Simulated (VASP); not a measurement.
# H4C2O in VASP: further runs

The runs below take H4C2O through single point, with PBE+D3(BJ).

Program: VASP 6.6.1. These are calculated values, not measurements. Logs are shortened: lines on timing, memory, paths and dates and some standing lists are left out, and cuts for length are marked.

**1. The cell of the first run**

The cell holds a disordered packing, 35 atoms: a = 8.662 Å, b = 8.662 Å, c = 8.662 Å, α = 90.00°, β = 90.00°, γ = 90.00°.

**2. Single point, PBE+D3(BJ)**

INCAR reads:

```
PREC = Accurate
ENCUT = 520
EDIFF = 1E-6
ISMEAR = -1
SIGMA = 0.05
LREAL = Auto
LASPH = True
NELM = 120
ALGO = Normal
ISIF = 2
LWAVE = False
LCHARG = False
GGA = PE
IVDW = 12
NBANDS = 68
GGA_COMPAT = False
```

KPOINTS reads:

```
Automatic mesh
0
Gamma
  1 1 1
```

POSCAR reads:

```
H4C2O
1.0
    8.6623910000      0.0000000000      0.0000000000
    0.0000000000      8.6623910000      0.0000000000
    0.0000000000      0.0000000000      8.6623910000
C H O
10 20 5
Direct
    0.2906010592      0.1139061952      0.1927643303
    0.2589931579      0.2497347441      0.2255035590
    0.3146475378      0.6152804693      0.0713659774
    0.2286666580      0.6595523107      0.1735663975
    0.2884076694      0.4291771175      0.5888328061
    0.4036414426      0.4861706196      0.6465651343
    0.8403799828      0.3030687486      0.5496173054
    0.8814771811      0.2857294251      0.4170211204
    0.5189791133      0.8844902060      0.7662664962
    0.4902110745      0.9900615200      0.8534710567
    0.2352930040      0.3604893845      0.2705604030
    0.3073862632      0.0004271338      0.1533756673
    0.1344663385      0.6648510786      0.2611980918
    0.3662614629      0.5990955615     -0.0435445595
    0.5149732909      0.5504484847      0.6721123533
    0.1858262921      0.3781981210      0.5426561789
    0.8909087572      0.2050819456      0.3208582942
    0.7977012351      0.3408758621      0.6570241403
    0.4657143738      1.0602961700      0.9524275688
    0.5742640802      0.7919522451      0.7097578486
    0.7696951107      0.6867272558      0.4731718991
    0.6159384863      0.6417973975      0.3923743456
    0.0416166853      0.2188772130      0.0827946926
   -0.0170391754      0.1861264401     -0.0783617364
    0.2826471352     -0.0775074688      0.5881863333
    0.2068943782      0.0265861931      0.4601962668
    0.0698883253      0.7869998018      0.4834692869
    0.0277175205      0.6173930500      0.5171782248
    0.8216322722      0.6644701215      0.9382744325
    0.8634221198      0.4918272565      0.9755389707
    0.6539880271      0.6786578902      0.4899109264
   -0.0356483562      0.2476914284      0.0132873245
    0.1831711360     -0.0480236923      0.5433026517
    0.0054834745      0.7000145803      0.4422681913
    0.7753863800      0.5687459733      0.9701709378
```

Potentials or basis: VASP PAW PBE potentials, release 64 (C, H, O).

Launch:

```sh
cat potpaw_PBE.64/C/POTCAR potpaw_PBE.64/H/POTCAR potpaw_PBE.64/O/POTCAR > POTCAR
mpirun -np 1 vasp_gam > vasp.out
```

OUTCAR:

```text
PREC = Accurate
   ENCUT = 520
   EDIFF = 1E-6
   ISMEAR = -1
   LREAL = Auto
   LASPH = True
   NELM = 120
   ISIF = 2
   GGA = PE
   IVDW = 12
 IVDW          = 12

 ion  position               nearest neighbor table
   1  0.291  0.114  0.193-  12 1.05   2 1.24
   2  0.259  0.250  0.226-  11 1.06   1 1.24
   3  0.315  0.615  0.071-  14 1.10   4 1.22
   4  0.229  0.660  0.174-  13 1.12   3 1.22
   5  0.288  0.429  0.589-  16 1.07   6 1.22
   6  0.404  0.486  0.647-  15 1.14   5 1.22
   7  0.840  0.303  0.550-  18 1.05   8 1.21
   8  0.881  0.286  0.417-  17 1.09   7 1.21
   9  0.519  0.884  0.766-  20 1.05  10 1.21
  10  0.490  0.990  0.853-  19 1.07   9 1.21
  11  0.235  0.360  0.271-   2 1.06
  12  0.307  0.000  0.153-   1 1.05
  13  0.134  0.665  0.261-   4 1.12
  14  0.366  0.599  0.956-   3 1.10
  15  0.515  0.550  0.672-   6 1.14
  16  0.186  0.378  0.543-   5 1.07
[... 12 lines left out ...]
  29  0.822  0.664  0.938-  35 0.96
  30  0.863  0.492  0.976-  35 1.01
  31  0.654  0.679  0.490-  22 0.96  21 1.02
  32  0.964  0.248  0.013-  23 0.93  24 0.97
  33  0.183  0.952  0.543-  25 0.98  26 0.99
  34  0.005  0.700  0.442-  28 0.99  27 1.00
  35  0.775  0.569  0.970-  29 0.96  30 1.01

  LATTYP: Found a simple cubic cell.
 ALAT       =     8.6623910000

  Lattice vectors:

 A1 = (   8.6623910000,   0.0000000000,   0.0000000000)
 A2 = (   0.0000000000,   8.6623910000,   0.0000000000)
 A3 = (   0.0000000000,   0.0000000000,   8.6623910000)

Analysis of symmetry for initial positions (statically):
=====================================================================
 Subroutine PRICEL returns:
 Original cell was already a primitive cell.

 Routine SETGRP: Setting up the symmetry group for a
 simple cubic supercell.

 Subroutine GETGRP returns: Found  1 space group operations
 (whereof  1 operations were pure point group operations)
 out of a pool of 48 trial point group operations.

The static configuration has the point symmetry C_1 .

Analysis of symmetry for dynamics (positions and initial velocities):
=====================================================================
 Subroutine PRICEL returns:
 Original cell was already a primitive cell.

 Routine SETGRP: Setting up the symmetry group for a
 simple cubic supercell.

 Subroutine GETGRP returns: Found  1 space group operations
 (whereof  1 operations were pure point group operations)
 out of a pool of 48 trial point group operations.

The dynamic configuration has the point symmetry C_1 .

 Subroutine INISYM returns: Found  1 space group operations
 (whereof  1 operations are pure point group operations),
 and found     1 'primitive' translations

----------------------------------------------------------------------------------------

                                     Primitive cell

  volume of cell :     650.0000

  direct lattice vectors                    reciprocal lattice vectors
     8.662391000  0.000000000  0.000000000     0.115441568  0.000000000  0.000000000
     0.000000000  8.662391000  0.000000000     0.000000000  0.115441568  0.000000000
     0.000000000  0.000000000  8.662391000     0.000000000  0.000000000  0.115441568

  length of vectors
     8.662391000  8.662391000  8.662391000     0.115441568  0.115441568  0.115441568

  position of ions in fractional coordinates (direct lattice)
     0.290601059  0.113906195  0.192764330
     0.258993158  0.249734744  0.225503559
     0.314647538  0.615280469  0.071365977
     0.228666658  0.659552311  0.173566397
     0.288407669  0.429177117  0.588832806
     0.403641443  0.486170620  0.646565134
[... 27 lines left out ...]
     0.005483474  0.700014580  0.442268191
     0.775386380  0.568745973  0.970170938

  ion indices of the primitive-cell ions
   primitive index   ion index
                 1           1
                 2           2
                 3           3
                 4           4
                 5           5
                 6           6
[... 27 lines left out ...]
                34          34
                35          35

----------------------------------------------------------------------------------------

 KPOINTS: Automatic mesh

Automatic generation of k-mesh.
 Grid dimensions read from file:
 generate k-points for:    1    1    1

 Generating k-lattice:

  Cartesian coordinates                     Fractional coordinates (reciprocal lattice)
     0.115441568  0.000000000  0.000000000     1.000000000  0.000000000  0.000000000
     0.000000000  0.115441568  0.000000000     0.000000000  1.000000000  0.000000000
     0.000000000  0.000000000  0.115441568     0.000000000  0.000000000  1.000000000

  Length of vectors
     0.115441568  0.115441568  0.115441568

  Shift w.r.t. Gamma in fractional coordinates (k-lattice)
     0.000000000  0.000000000  0.000000000

 Subroutine IBZKPT returns following result:
 ===========================================

 Found      1 irreducible k-points:

 Following reciprocal coordinates:
            Coordinates               Weight
  0.000000  0.000000  0.000000      1.000000
   k-points           NKPTS =      1   k-points in BZ     NKDIM =      1   number of bands    NBANDS=     68
   number of dos      NEDOS =    301   number of ions     NIONS =     35
   total plane-waves  NPLWV = 262144
   dimension x,y,z NGX =    64 NGY =   64 NGZ =   64
   dimension x,y,z NGXF=   128 NGYF=  128 NGZF=  128
   ions per type =              10  20   5
   NGX,Y,Z   is equivalent  to a cutoff of  12.28, 12.28, 12.28 a.u.
   NGXF,Y,Z  is equivalent  to a cutoff of  24.57, 24.57, 24.57 a.u.
 SYSTEM =  unknown system
   PREC   = accura    normal or accurate (medium, high low for compatibility)
   ISTART =      0    job   : 0-new  1-cont  2-samecut
   ICHARG =      2    charge: 1-file 2-atom 10-const
   ISPIN  =      1    spin polarized calculation?
   LNONCOLLINEAR =      F non collinear calculations
   LSORBIT =      F    spin-orbit coupling
   LASPH  =      T    aspherical Exc in radial PAW
   ENCUT  =  520.0 eV  38.22 Ry    6.18 a.u.  16.11 16.11 16.11*2*pi/ulx,y,z
   NELM   =    120;   NELMIN=  2; NELMDL= -5     # of ELM steps
   EDIFF  = 0.1E-05   stopping-criterion for ELM
   LREAL  =      T    real-space projection
   EDIFFG = 0.1E-04   stopping-criterion for IOM
   NSW    =      0    number of steps for IOM
   IBRION =     -1    ionic relax: 0-MD 1-quasi-New 2-CG
   NFREE  =      0    steps in history (QN), initial steepest desc. (CG)
   ISIF   =      2    stress and relaxation
   ISYM   =      2    0-nonsym 1-usesym 2-fastsym
   POTIM  = 0.5000    time-step for ionic-motion
   TEBEG  =    0.0;   TEEND  =   0.0 temperature during run
   PSTRESS=    0.0 pullay stress
   NELECT =      90.0000    total number of electrons
   NUPDOWN=      -1.0000    fix difference up-down
   EMIN   =  10.00;   EMAX   =-10.00  energy-range for DOS
   EFERMI =   0.00;   METHOD = LEGACY
   ISMEAR =    -1;   SIGMA  =   0.05  broadening in eV -4-tet -1-fermi 0-gaus
   EFERMI_NEDOS =   21; number of points for ismear=-14 and -15
   IALGO  =     38    algorithm
   IMIX   =      4    mixing-type and parameters
     AMIX     =   0.40;   BMIX     =  1.00
     AMIX_MAG =   1.60;   BMIX_MAG =  1.00
  volume/ion in A,a.u.               =      18.57       125.33
  Fermi-wavevector in a.u.,A,eV,Ry     =   0.846937  1.600479  9.759495  0.717303
  Thomas-Fermi vector in A             =   1.962364
   LORBIT       =      0    0 simple, 1 ext, 2 COOP (PROOUT), +10 PAW based schemes
   GGA     = PE    functional components
   LHFCALC =     F    Hartree Fock is set to
   AEXX    =    0.0000 exact exchange contribution
   IVDW    =    12    specifies the selected vdW correction
   LEPSILON=     F    determine dielectric tensor
   LRPA    =     F    only Hartree local field effects (RPA)
 non-spin polarized calculation
  energy-cutoff  :      520.00
  volume of cell :      650.00
 maximum number of plane-waves:      8731
   NGX = 33   NGY = 33   NGZ = 33

 number of electron      90.0000008 magnetization

 Free energy of the ion-electron system (eV)
  ---------------------------------------------------
  ext. energy  EPLUGINS =         0.00000000
  ---------------------------------------------------
  free energy    TOTEN  =      -186.68519645 eV

  energy without entropy =     -186.68519645  energy(sigma->0) =     -186.68519645

 E-fermi :  -3.4936     XC(G=0):  -5.2277

 val. band max:       -4.7542155059   @ k =   0.0000   0.0000   0.0000
 cond. band min:       0.2853545774   @ k =   0.0000   0.0000   0.0000
 fundamental gap:      5.0395700833
 Fermi energy:        -3.4935942940

 k-point     1 :       0.0000    0.0000    0.0000
  band No.  band energies     occupation
      1     -23.6022      2.00000
      2     -23.5630      2.00000
      3     -23.1626      2.00000
      4     -22.7291      2.00000
      5     -22.6771      2.00000
      6     -17.1540      2.00000
[... 49 lines left out ...]
     56       1.8882      0.00000
     57       2.1914      0.00000
 [bands above 57 left out]

------------------------ aborting loop because EDIFF is reached ----------------------------------------

 Edisp (eV)   -1.02592

 E8    (eV) :    -0.2365

  FORCE on cell =-STRESS in cart. coord.  units (eV):
  Direction    XX          YY          ZZ          XY          YZ          ZX
  --------------------------------------------------------------------------------------
  -------------------------------------------------------------------------------------
  Total      -5.79416    -4.24846    -0.90837    -0.72922     0.57806    -0.18040
  in kB     -14.28196   -10.47198    -2.23904    -1.79743     1.42486    -0.44466
  external pressure =       -9.00 kB  Pullay stress =        0.00 kB

 VOLUME and BASIS-vectors are now :
 -----------------------------------------------------------------------------
  energy-cutoff  :      520.00
  volume of cell :      650.00
      direct lattice vectors                 reciprocal lattice vectors
     8.662391000  0.000000000  0.000000000     0.115441568  0.000000000  0.000000000
     0.000000000  8.662391000  0.000000000     0.000000000  0.115441568  0.000000000
     0.000000000  0.000000000  8.662391000     0.000000000  0.000000000  0.115441568

 POSITION                                       TOTAL-FORCE (eV/Angst)
 -----------------------------------------------------------------------------------
      2.51730      0.98670      1.66980        -0.970000      3.428440      0.808484
      2.24350      2.16330      1.95340         0.785799     -3.425413     -0.452771
      2.72560      5.32980      0.61820        -0.208969      0.541933     -0.967843
      1.98080      5.71330      1.50350        -0.660110     -0.649806      0.253260
      2.49830      3.71770      5.10070         0.792241      0.443980      0.564563
      3.49650      4.21140      5.60080         0.747714      0.643223     -0.317324
[... 27 lines left out ...]
      0.04750      6.06380      3.83110         0.199482     -0.177930      0.848921
      6.71670      4.92670      8.40400         0.834971     -1.530303      0.080963
 -----------------------------------------------------------------------------------
    total drift:                               -0.027274      0.008091      0.043265

  FREE ENERGIE OF THE ION-ELECTRON SYSTEM (eV)
  ---------------------------------------------------
  free  energy   TOTEN  =      -187.7111165497 eV

  energy  without entropy=     -187.7111165497  energy(sigma->0) =     -187.71111655
```

Wall time 72 s (1 thread of Intel Xeon (Emerald Rapids), shared host); peak memory 0.52 GiB.

Results:

```
Free energy                : -187.7111 eV
Pressure                   : -0.9 GPa
Largest force              : 3.654 eV/Å
Band gap on the k mesh     : 5.04 eV
Dispersion energy per atom : -0.029 eV
```

Forces in eV/Å, atoms in the order of the input:
```
C   -0.970  3.428  0.808
C    0.786 -3.425 -0.453
C   -0.209  0.542 -0.968
C   -0.660 -0.650  0.253
C    0.792  0.444  0.565
C    0.748  0.643 -0.317
C    0.093  0.531 -0.202
C   -0.153 -1.566 -0.447
C    0.130  0.663  0.792
C   -0.055 -0.435  0.272
H   -0.004  0.752 -0.008
H    0.196 -0.993 -0.227
H    0.898  0.287 -0.379
H    0.019 -0.053  1.026
H   -1.571 -1.106 -0.301
H   -0.116 -0.152  0.100
H    0.242  0.855 -0.081
H   -0.177  0.246  0.782
H   -0.119  0.391 -0.340
H    0.081 -0.483 -0.919
H   -1.191  0.017  0.127
H   -0.278 -0.245 -0.490
H    1.807 -0.539  1.402
H    0.016 -0.037 -0.083
H   -0.041  0.182 -0.025
H   -0.011 -0.397  0.443
H   -0.262  0.020 -0.224
H   -0.143  0.199 -0.435
H    0.320  0.431 -0.104
H   -1.131  0.932  0.028
O    1.720  0.324  0.359
O   -1.870  0.716 -1.484
O    0.077  0.185 -0.400
O    0.199 -0.178  0.849
O    0.835 -1.530  0.081
```

Levels at points of the mesh, in eV from the valence-band top:
```tsv
k point	band 41	band 42	band 43	band 44	band 45	band 46	band 47	band 48	band 49	band 50
(0.00, 0.00, 0.00)	-0.29	-0.14	-0.11	-0.09	0.00	5.04	5.23	5.42	5.57	5.72
```

Caveat: the k points lie up to 0.73 Å⁻¹ apart; the atoms stand as in a frame of molecular dynamics.

(Continued in part 2 of 2.)
